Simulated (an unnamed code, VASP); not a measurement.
# Two plane-wave programs on B3N2

```
B N
1.0
     0.00000    4.34962    1.51717
     3.58265    0.00000    1.51717
     3.58265    4.34962    0.00000
B N
3 2
Cartesian
  3.5826 2.4372 1.0727
  3.5826 6.2620 1.0727
  3.5826 4.3496 0.5731
  5.7480 4.3496 1.8566
  1.4173 4.3496 1.8566
```

Alike in both runs: functional PBE; k mesh 14 × 14 × 14; occupations gaussian, width 0.1 eV; no spin polarisation.

The unnamed code relaxed the structure, and its values are those at the end. VASP's run is a single point on that final structure, the one shown.

```csv
,VASP,unnamed code
version,VASP 6.6.1,unnamed code
potentials or method,"VASP PAW PBE potentials, release 64 (B, N)","scalar-relativistic, plane waves, PAW"
plane-wave cutoff (eV),520,420
valence electrons in the cell,19,19
```

The unnamed code gave:

```
gap on the k mesh at the Fermi level (eV) : none
pressure (GPa)                            : 0.0
rms of the force components (eV/Å)        : 0.003
```

Problem. Estimate VASP's values.

Solution. gap on the k mesh at the Fermi level (eV): none; pressure (GPa): -0.1; rms of the force components (eV/Å): 0.007.

A gap of «none» marks a metal or a gap that the smearing closes.

How long it took:

|  | unnamed code | VASP |
| --- | --- | --- |
| wall time | 5.5 min | not given |
| run on | 1 thread | 1 core |
| processor | Arm Neoverse V1 | Intel Xeon 6975P-C (Granite Rapids) |
| launch command | `dft run input.yaml --threads 1 --pin off --max-ram 2560MiB --backend cpu --events-out ev --progress --plain --runs-dir out` | `mpirun -np 1 vasp_std > vasp.out` |

Each time is that of a single run on a host shared with other jobs, which can slow it. The unnamed code's time covers its whole relaxation, of 9 steps. The unnamed code was a development build.
